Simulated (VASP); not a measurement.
Set up this calculation in VASP 6.6.1, as the native input.

| Property | Result |
| --- | --- |
| Task | single point |
| Functional | PBE |
| Potentials or basis | VASP PAW PBE potentials, release 64 (Rb_sv) |
| Cutoff | 520 eV |
| k mesh | 8 × 8 × 8 |
| Occupations | fermi-dirac, width 0.05 eV |
| Spin | no spin polarisation |
| Dipole correction | no |
| Further INCAR settings | ALGO = Normal; EDIFF = 1e-06; NBANDS = 10 |

The structure of Rb lies in POSCAR:

```
Rb
1.0
   -2.9545118615      2.9545118615      2.7308451955
    2.9545118615     -2.9545118615      2.7308451955
    2.9545118615      2.9545118615     -2.7308451955
Rb
1
Direct
    0.0000000000      0.0000000000      0.0000000000
```

One way to write it, as run:

INCAR

```
PREC = Accurate
ENCUT = 520
EDIFF = 1E-6
ISMEAR = -1
SIGMA = 0.05
LREAL = F
LASPH = T
NELM = 60
ALGO = Normal
ISIF = 2
LWAVE = F
LCHARG = F
GGA = PE
NBANDS = 10
```

KPOINTS

```
regular mesh
0
Gamma
  8 8 8
```

Potentials or basis: VASP PAW PBE potentials, release 64 (Rb_sv).

Command:

```console
$ cat potpaw_PBE.64/Rb_sv/POTCAR > POTCAR
$ mpirun -np 1 vasp_std > vasp.out
```

Results of the run:

```json
{"Pressure": "-0.1 GPa", "Band gap on the k mesh": "zero (an odd number of electrons rules out a gap without spin polarisation)"}
```

It took 25 s on 1 thread of Intel(R) Xeon(R) Platinum 8559C (Emerald Rapids), on a shared host, peak memory 0.25 GiB.
